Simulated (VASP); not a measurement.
# F (Im-3m) in VASP: single point with PBE

Aim: the single point of F with PBE.

Everything below comes from runs of VASP 6.6.1. Logs are shortened: lines on timing, memory, paths and dates and some standing lists are left out, and cuts for length are marked.

## 1. The cell of the first run

It takes space group Im-3m (No. 229, cubic). The conventional cell has a = 2.623 Å, b = 2.623 Å, c = 2.623 Å, α = 90.00°, β = 90.00°, γ = 90.00°. F (site symmetry m-3m) has 14 F at 2.27 to 2.62 Å within 3.0 Å.

## 2. Single point, PBE

INCAR

```
SYSTEM = F
PREC     = Accurate       ! precision mode
ENCUT    = 600            ! plane-wave cutoff, eV
EDIFF    = 1E-6           ! SCF threshold, eV
ISMEAR   = -1             ! smearing method
SIGMA    = 0.08           ! smearing width, eV
LREAL    = .False.        ! projectors in reciprocal space
LASPH    = .True.         ! aspherical terms in the spheres
NELM     = 120            ! most SCF steps
ALGO     = Normal         ! electronic algorithm
ISIF     = 2              ! what is computed and relaxed
LWAVE    = .False.        ! write WAVECAR
LCHARG   = .False.        ! write CHGCAR
GGA      = PE             ! functional
NBANDS   = 10             ! bands
GGA_COMPAT= .False.
```

KPOINTS

```
regular mesh
0
Gamma
  19 19 19
  0 0 0
```

POSCAR

```
F
1.0
   -1.3117387618      1.3117387618      1.3117387618
    1.3117387618     -1.3117387618      1.3117387618
    1.3117387618      1.3117387618     -1.3117387618
F
1
Direct
    0.0000000000      0.0000000000      0.0000000000
```

Potentials or basis: VASP PAW PBE potentials, release 64 (F).

Run with:

```
$ cat potpaw_PBE.64/F/POTCAR > POTCAR
$ mpirun -np 1 vasp_std > vasp.out
```

OUTCAR:

```text
SYSTEM = F
   PREC = Accurate
   ENCUT = 600
   EDIFF = 1E-6
   ISMEAR = -1
   LREAL = .False.
   LASPH = .True.
   NELM = 120
   ISIF = 2
   GGA = PE

 ion  position               nearest neighbor table
   1  0.000  0.000  0.000-

  LATTYP: Found a body centered cubic cell.
 ALAT       =     2.6234775236

  Lattice vectors:

 A1 = (  -1.3117387618,   1.3117387618,   1.3117387618)
 A2 = (   1.3117387618,  -1.3117387618,   1.3117387618)
 A3 = (   1.3117387618,   1.3117387618,  -1.3117387618)

Analysis of symmetry for initial positions (statically):
=====================================================================
 Subroutine PRICEL returns:
 Original cell was already a primitive cell.

 Routine SETGRP: Setting up the symmetry group for a
 body centered cubic supercell.

 Subroutine GETGRP returns: Found 48 space group operations
 (whereof 48 operations were pure point group operations)
 out of a pool of 48 trial point group operations.

The static configuration has the point symmetry O_h .

Analysis of symmetry for dynamics (positions and initial velocities):
=====================================================================
 Subroutine PRICEL returns:
 Original cell was already a primitive cell.

 Routine SETGRP: Setting up the symmetry group for a
 body centered cubic supercell.

 Subroutine GETGRP returns: Found 48 space group operations
 (whereof 48 operations were pure point group operations)
 out of a pool of 48 trial point group operations.

The dynamic configuration has the point symmetry O_h .

 Subroutine INISYM returns: Found 48 space group operations
 (whereof 48 operations are pure point group operations),
 and found     1 'primitive' translations

----------------------------------------------------------------------------------------

                                     Primitive cell

  volume of cell :       9.0282

  direct lattice vectors                    reciprocal lattice vectors
    -1.311738762  1.311738762  1.311738762     0.000000000  0.381173458  0.381173458
     1.311738762 -1.311738762  1.311738762     0.381173458  0.000000000  0.381173458
     1.311738762  1.311738762 -1.311738762     0.381173458  0.381173458  0.000000000

  length of vectors
     2.271998182  2.271998182  2.271998182     0.539060674  0.539060674  0.539060674

  position of ions in fractional coordinates (direct lattice)
     0.000000000  0.000000000  0.000000000

  ion indices of the primitive-cell ions
   primitive index   ion index
                 1           1

----------------------------------------------------------------------------------------

 KPOINTS: regular mesh

Automatic generation of k-mesh.
 Grid dimensions read from file:
 generate k-points for:   19   19   19

 Generating k-lattice:

  Cartesian coordinates                     Fractional coordinates (reciprocal lattice)
     0.000000000  0.020061761  0.020061761     0.052631579  0.000000000  0.000000000
     0.020061761  0.000000000  0.020061761     0.000000000  0.052631579  0.000000000
     0.020061761  0.020061761  0.000000000     0.000000000  0.000000000  0.052631579

  Length of vectors
     0.028371614  0.028371614  0.028371614

  Shift w.r.t. Gamma in fractional coordinates (k-lattice)
     0.000000000  0.000000000  0.000000000

 Subroutine IBZKPT returns following result:
 ===========================================

 Found    220 irreducible k-points:

 Following reciprocal coordinates:
            Coordinates               Weight
  0.000000  0.000000  0.000000      1.000000
  0.052632  0.000000  0.000000     12.000000
  0.105263  0.000000  0.000000     12.000000
  0.157895  0.000000  0.000000     12.000000
  0.210526  0.000000  0.000000     12.000000
  0.263158  0.000000  0.000000     12.000000
[... 16 lines left out ...]
  0.263158  0.105263  0.000000     48.000000
  0.315789  0.105263  0.000000     48.000000
 [... further k-points ...]
   k-points           NKPTS =    220   k-points in BZ     NKDIM =    220   number of bands    NBANDS=     10
   number of dos      NEDOS =    301   number of ions     NIONS =      1
   total plane-waves  NPLWV =   5832
   dimension x,y,z NGX =    18 NGY =   18 NGZ =   18
   dimension x,y,z NGXF=    36 NGYF=   36 NGZF=   36
   ions per type =               1
   NGX,Y,Z   is equivalent  to a cutoff of  13.17, 13.17, 13.17 a.u.
   NGXF,Y,Z  is equivalent  to a cutoff of  26.34, 26.34, 26.34 a.u.
 SYSTEM =  F
   PREC   = accura    normal or accurate (medium, high low for compatibility)
   ISTART =      0    job   : 0-new  1-cont  2-samecut
   ICHARG =      2    charge: 1-file 2-atom 10-const
   ISPIN  =      1    spin polarized calculation?
   LNONCOLLINEAR =      F non collinear calculations
   LSORBIT =      F    spin-orbit coupling
   LASPH  =      T    aspherical Exc in radial PAW
   ENCUT  =  600.0 eV  44.10 Ry    6.64 a.u.   4.54  4.54  4.54*2*pi/ulx,y,z
   NELM   =    120;   NELMIN=  2; NELMDL= -5     # of ELM steps
   EDIFF  = 0.1E-05   stopping-criterion for ELM
   LREAL  =      F    real-space projection
   EDIFFG = 0.1E-04   stopping-criterion for IOM
   NSW    =      0    number of steps for IOM
   IBRION =     -1    ionic relax: 0-MD 1-quasi-New 2-CG
   NFREE  =      0    steps in history (QN), initial steepest desc. (CG)
   ISIF   =      2    stress and relaxation
   ISYM   =      2    0-nonsym 1-usesym 2-fastsym
   POTIM  = 0.5000    time-step for ionic-motion
   TEBEG  =    0.0;   TEEND  =   0.0 temperature during run
   PSTRESS=    0.0 pullay stress
   NELECT =       7.0000    total number of electrons
   NUPDOWN=      -1.0000    fix difference up-down
   EMIN   =  10.00;   EMAX   =-10.00  energy-range for DOS
   EFERMI =   0.00;   METHOD = LEGACY
   ISMEAR =    -1;   SIGMA  =   0.08  broadening in eV -4-tet -1-fermi 0-gaus
   EFERMI_NEDOS =   21; number of points for ismear=-14 and -15
   IALGO  =     38    algorithm
   IMIX   =      4    mixing-type and parameters
     AMIX     =   0.40;   BMIX     =  1.00
     AMIX_MAG =   1.60;   BMIX_MAG =  1.00
  volume/ion in A,a.u.               =       9.03        60.93
  Fermi-wavevector in a.u.,A,eV,Ry     =   1.503973  2.842098 30.775508  2.261936
  Thomas-Fermi vector in A             =   2.615014
   LORBIT       =      0    0 simple, 1 ext, 2 COOP (PROOUT), +10 PAW based schemes
   GGA     = PE    functional components
   LHFCALC =     F    Hartree Fock is set to
   AEXX    =    0.0000 exact exchange contribution
   IVDW    =     0    specifies the selected vdW correction
   LEPSILON=     F    determine dielectric tensor
   LRPA    =     F    only Hartree local field effects (RPA)
 non-spin polarized calculation
  energy-cutoff  :      600.00
  volume of cell :        9.03
 maximum number of plane-waves:       321
   NGX =  9   NGY =  9   NGZ =  9

 number of electron       6.9999994 magnetization

 Free energy of the ion-electron system (eV)
  ---------------------------------------------------
  ext. energy  EPLUGINS =         0.00000000
  ---------------------------------------------------
  free energy    TOTEN  =        -0.81607110 eV

  energy without entropy =       -0.76588830  energy(sigma->0) =       -0.79097970

 E-fermi :  -2.3199     XC(G=0): -10.9409

 val. band max:       -2.3237548242   @ k =  -0.3158  -0.4211   0.0526
 cond. band min:      -2.3189540803   @ k =  -0.3684  -0.4211   0.0526
 fundamental gap:      0.0048007438
 Fermi energy:        -2.3198687249

 k-point     1 :       0.0000    0.0000    0.0000
  band No.  band energies     occupation
      1     -24.8248      2.00000
      2      -1.7891      0.00263
      3      -1.7891      0.00263
      4      -1.7891      0.00263
      5      12.4178      0.00000
      6      35.5233      0.00000
      7      35.5233      0.00000
      8      35.5233      0.00000
      9      38.8620      0.00000
     10      38.8620      0.00000

 k-point     2 :       0.0526    0.0000    0.0000
  band No.  band energies     occupation
      1     -24.7754      2.00000
      2      -1.9495      0.01933
      3      -1.8244      0.00408
      4      -1.7934      0.00277
      5      12.5942      0.00000
      6      34.6385      0.00000
      7      34.8245      0.00000
      8      35.6991      0.00000
      9      37.7061      0.00000
     10      38.1903      0.00000

 k-point     3 :       0.1053    0.0000    0.0000
  band No.  band energies     occupation
      1     -24.6304      2.00000
      2      -2.4002      1.46381
      3      -1.9256      0.01437
      4      -1.8060      0.00324
      5      13.0917      0.00000
      6      32.2807      0.00000
      7      33.4295      0.00000
      8      36.2156      0.00000
      9      37.2017      0.00000
     10      37.5527      0.00000

 k-point     4 :       0.1579    0.0000    0.0000
  band No.  band energies     occupation
      1     -24.3992      2.00000
      2      -3.0663      1.99982
      3      -2.0793      0.09423
      4      -1.8256      0.00414
      5      13.8312      0.00000
      6      29.7560      0.00000
      7      31.9740      0.00000
      8      36.3933      0.00000
      9      37.0398      0.00000
     10      38.0057      0.00000

 k-point     5 :       0.2105    0.0000    0.0000
  band No.  band energies     occupation
      1     -24.0986      2.00000
      2      -3.8585      2.00000
      3      -2.2665      0.67805
      4      -1.8505      0.00565
      5      14.7156      0.00000
      6      27.4787      0.00000
      7      30.6493      0.00000
      8      35.8264      0.00000
      9      38.1158      0.00000
     10      38.7003      0.00000

 k-point     6 :       0.2632    0.0000    0.0000
  band No.  band energies     occupation
      1     -23.7530      2.00000
      2      -4.6901      2.00000
      3      -2.4653      1.72049
      4      -1.8783      0.00799
      5      15.6503      0.00000
      6      25.5383      0.00000
      7      29.5153      0.00000
      8      35.4965      0.00000
      9      39.3630      0.00000
     10      39.4947      0.00000
[... 183 lines left out ...]
 k-point    21 :       0.1579    0.1053    0.0000
  band No.  band energies     occupation
      1     -23.9769      2.00000
      2      -4.0705      2.00000
      3      -2.3254      1.03467
      4      -1.9860      0.03034
      5      15.0887      0.00000
      6      27.1643      0.00000
      7      29.2753      0.00000
      8      36.0964      0.00000
      9      38.3757      0.00000
     10      40.2323      0.00000

 k-point    22 :       0.2105    0.1053    0.0000
  band No.  band energies     occupation
      1     -23.6447      2.00000
      2      -4.7914      2.00000
      3      -2.5727      1.91860
      4      -2.0285      0.05106
      5      16.0039      0.00000
      6      25.3888      0.00000
      7      28.2998      0.00000
      8      36.0302      0.00000
      9      39.4342      0.00000
     10      40.9543      0.00000

 k-point    23 :       0.2632    0.1053    0.0000
  band No.  band energies     occupation
      1     -23.3024      2.00000
      2      -5.4820      2.00000
      3      -2.8151      1.99591
      4      -2.0664      0.08079
      5      16.9046      0.00000
      6      23.8996      0.00000
      7      27.5325      0.00000
      8      36.0095      0.00000
      9      40.4744      0.00000
     10      41.7479      0.00000

 k-point    24 :       0.3158    0.1053    0.0000
  band No.  band energies     occupation
      1     -22.9890      2.00000
      2      -6.0775      2.00000
      3      -3.0226      1.99969
      4      -2.0985      0.11819
      5      17.7092      0.00000
      6      22.7428      0.00000
      7      26.9571      0.00000
      8      36.0399      0.00000
      9      41.2607      0.00000
     10      42.6151      0.00000

 [... further k-points ...]

------------------------ aborting loop because EDIFF is reached ----------------------------------------

  FORCE on cell =-STRESS in cart. coord.  units (eV):
  Direction    XX          YY          ZZ          XY          YZ          ZX
  --------------------------------------------------------------------------------------
  -------------------------------------------------------------------------------------
  Total        0.4267455      0.4267455      0.4267455     -0.0000000      0.0000000      0.0000000
  in kB       75.7316546     75.7316546     75.7316546     -0.0000000      0.0000000      0.0000000
  external PRESSURE =      75.7316546 kB  Pullay stress =       0.0000000 kB

 VOLUME and BASIS-vectors are now :
 -----------------------------------------------------------------------------
  energy-cutoff  :      600.00
  volume of cell :        9.03
      direct lattice vectors                 reciprocal lattice vectors
    -1.311738762  1.311738762  1.311738762     0.000000000  0.381173458  0.381173458
     1.311738762 -1.311738762  1.311738762     0.381173458  0.000000000  0.381173458
     1.311738762  1.311738762 -1.311738762     0.381173458  0.381173458  0.000000000

 POSITION                                       TOTAL-FORCE (eV/Angst)
 -----------------------------------------------------------------------------------
      0.00000      0.00000      0.00000         0.000000      0.000000      0.000000
 -----------------------------------------------------------------------------------
    total drift:                                0.000000      0.000000      0.000000

  FREE ENERGIE OF THE ION-ELECTRON SYSTEM (eV)
  ---------------------------------------------------
  free  energy   TOTEN  =        -0.8160710951 eV

  energy  without entropy=       -0.7658882977  energy(sigma->0) =       -0.79097970
```

Run time: 23 s. Hardware: 1 thread of Intel Xeon 8481C, shared host; peak memory 0.13 GiB.

Results:

* Free energy: -0.8161 eV
* Pressure: 7.6 GPa
* Band gap on the k mesh: zero (an odd number of electrons rules out a gap without spin polarisation)

Levels at points of the mesh, in eV from the Fermi level:
| k point | band 1 | band 2 | band 3 | band 4 | band 5 | band 6 | band 7 | band 8 |
| --- | --- | --- | --- | --- | --- | --- | --- | --- |
| (0.00, 0.00, 0.00) | -22.50 | 0.53 | 0.53 | 0.53 | 14.74 | 37.84 | 37.84 | 37.84 |

Caveat: the cell stands under pressure; the nearest neighbours stand farther apart than a usual bond; an odd number of electrons without spin polarisation forces a metal; a magnetic or distorted state may lie lower.
